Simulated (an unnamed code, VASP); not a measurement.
One calculation of CuI, two programs

```
Cu I
1.0
     0.00000    3.01203    3.01203
     3.07227    0.00000    3.01203
     3.07227    3.01203    0.00000
Cu I
1 1
Direct
  0.00000 0.00000 0.00000
  0.25000 0.25000 0.25000
```

Change from the starting cell: uniaxial_x strain +2.0%.

Alike in both runs: task single point; functional PBE; k mesh 8 × 8 × 8; occupations fermi-dirac, width 0.02 eV; no spin polarisation.

|  | VASP | unnamed code |
| --- | --- | --- |
| version | VASP 6.6.1 | unnamed code |
| potentials or method | VASP PAW PBE potentials, release 64 (Cu, I) | plane waves, PAW |
| plane-wave cutoff (eV) | 520 | 420 |
| valence electrons in the cell | 18 | 36 |

The unnamed code gave:

- gap on the k mesh at the Fermi level (eV): 1.11
- pressure (GPa): 0.3
- traceless stress, the component that is largest in VASP (GPa): -0.24

Q: Which values does VASP return?

A: gap on the k mesh at the Fermi level (eV): 1.13; pressure (GPa): 0.3; traceless stress, the component that is largest in VASP (GPa): -0.24.

With one functional, cell and mesh, what is left measures potentials, basis and numerics. VASP's potentials hold 18 valence electrons a cell and the unnamed code's 36, so a difference there can come from the potentials and not from the codes.

Spin-orbit coupling is off throughout.

How long it took:

|  | VASP | unnamed code |
| --- | --- | --- |
| wall time | not given | 2 s |
| run on | 1 core | 4 threads |
| processor | Intel Xeon Platinum 8259CL (Skylake/Cascade Lake) | AMD EPYC 7R43 (Zen 3) |
| launch command | `mpirun -np 1 vasp_std > vasp.out` | `dft run input.yaml --threads 4 --pin off --max-ram 4608MiB --backend cpu --events-out ev --progress --plain --runs-dir out` |

Each time is that of a single run on a host shared with other jobs, which can slow it. A run may also have computed things that aren't shown. The unnamed code was a development build.
